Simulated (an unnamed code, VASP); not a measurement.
Cu: VASP beside the unnamed code

File INCAR:

```
PREC     = Accurate       # precision mode
ENCUT    = 520            # plane-wave cutoff, eV
EDIFF    = 1E-6           # SCF threshold, eV
ISMEAR   = 1              # smearing method
SIGMA    = 0.3            # smearing width, eV
LREAL    = F              # projectors in reciprocal space
LASPH    = T              # aspherical terms in the spheres
NELM     = 80             # most SCF steps
ALGO     = Normal         # electronic algorithm
ISIF     = 2              # what is computed and relaxed
LWAVE    = F              # write WAVECAR
LCHARG   = F              # write CHGCAR
GGA      = CA             # functional
NBANDS   = 12             # bands
```

File KPOINTS:

```
regular mesh
0
Gamma
  15 15 15
```

POSCAR

```
Cu
1.0
    0.0000000000      1.7588202533      1.7588202533
    1.7588202533      0.0000000000      1.7588202533
    1.7588202533      1.7588202533      0.0000000000
Cu
1
Direct
    0.0000000000      0.0000000000      0.0000000000
```

Input for the unnamed code:

```yaml
crystal:
  lattice:
    - [0.0, 1.7588202533, 1.7588202533]
    - [1.7588202533, 0.0, 1.7588202533]
    - [1.7588202533, 1.7588202533, 0.0]
  atoms:
    - { symbol: Cu, position: [0.0, 0.0, 0.0] }
hamiltonian:
  xc: lda
  pseudopotentials:
    kind: paw
    paw:
      Cu: "pseudopotentials/Cu.paw"
basis:
  ecutwfc: 420
  fft_grid_basis: typed
kpoints:
  mp_grid: { grid: [15, 15, 15], shift: [0, 0, 0] }
magnetization:
  spin_polarized: false
scf:
  occupations: { method: methfessel_paxton, width: 0.3 }
  lower_state_search: "off"
output:
  stress: true
  write_density: true
  write_potential: true
  elf: true
  volumetric_format: npy
```

Alike in both runs: task single point; functional LDA; k mesh 15 × 15 × 15; occupations methfessel-paxton of order 1, width 0.3 eV; no spin polarisation.

|  | VASP | unnamed code |
| --- | --- | --- |
| version | VASP 6.6.1 | unnamed code |
| potentials or method | VASP PAW LDA potentials, release 64 (Cu), cutoff 520 eV | plane waves (420 eV) with PAW, scalar-relativistic |
| valence electrons in the cell | 11 | 19 |

The unnamed code gave:

- pressure (GPa): -0.1

Question: What did VASP give for the same quantities?

Answer: Pressure (GPa): 0.8.

LDA's correlation is that of Perdew and Zunger in VASP and of Perdew and Wang (1992) in the unnamed code. VASP's potentials hold 11 valence electrons a cell and the unnamed code's 19, so a difference there can come from the potentials and not from the codes.

Run times:

|  | VASP | unnamed code |
| --- | --- | --- |
| wall time | not given | 1.7 s |
| run on | 1 core | 2 threads |
| processor | Intel Xeon 6975P-C | Arm Neoverse N1 |
| launch command | `mpirun -np 1 vasp_std > vasp.out` | `dft run input.yaml --threads 2 --pin off --max-ram 5120MiB --backend cpu --events-out ev --progress --plain --runs-dir out` |

Each run was timed once on a shared host, so it is rough. A run may also have computed things that aren't shown. The unnamed code was a development build.
